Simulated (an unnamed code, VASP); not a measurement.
## ZnS in VASP and in the unnamed code

```
Zn S
1.0
     0.00000    2.64835    2.64835
     2.64835    0.00000    2.64835
     2.64835    2.64835    0.00000
Zn S
1 1
Direct
  0.00000 0.00000 0.00000
  0.25000 0.25000 0.25000
```

Alike in both runs: functional LDA; k mesh 10 × 10 × 10; occupations gaussian, width 0.02 eV; no spin polarisation.

The unnamed code relaxed the structure, and its values are those at the end. VASP's run is a single point on that final structure, the one shown.

|  | VASP | unnamed code |
| --- | --- | --- |
| version | VASP 6.6.1 | unnamed code |
| potentials or method | VASP PAW LDA potentials, release 64 (Zn, S) | scalar-relativistic, plane waves, PAW |
| plane-wave cutoff (eV) | 500 | 420 |
| valence electrons in the cell | 18 | 18 |

```tsv
	VASP	unnamed code	unnamed code less VASP
gap on the k mesh at the Fermi level (eV)	2.16	2.12	-0.041
least direct gap on the mesh (eV)	2.16	2.12	-0.041
pressure (GPa)	0.2	0.0	-0.23
```

The unnamed code warns that its potentials were made for another functional, while VASP's fit it. LDA's correlation is that of Perdew and Zunger in VASP and of Perdew and Wang (1992) in the unnamed code.

Cost of the runs:

- unnamed code: 2.9 s of wall time on 8 threads of an Arm Neoverse V1, started by `dft run input.yaml --threads 8 --pin off --max-ram 22528MiB --backend cpu --events-out ev --progress --plain --runs-dir out`.

Each run was timed once on a host shared with other jobs, which can slow it. The unnamed code's time covers its whole relaxation, of 5 steps. The unnamed code was a development build.
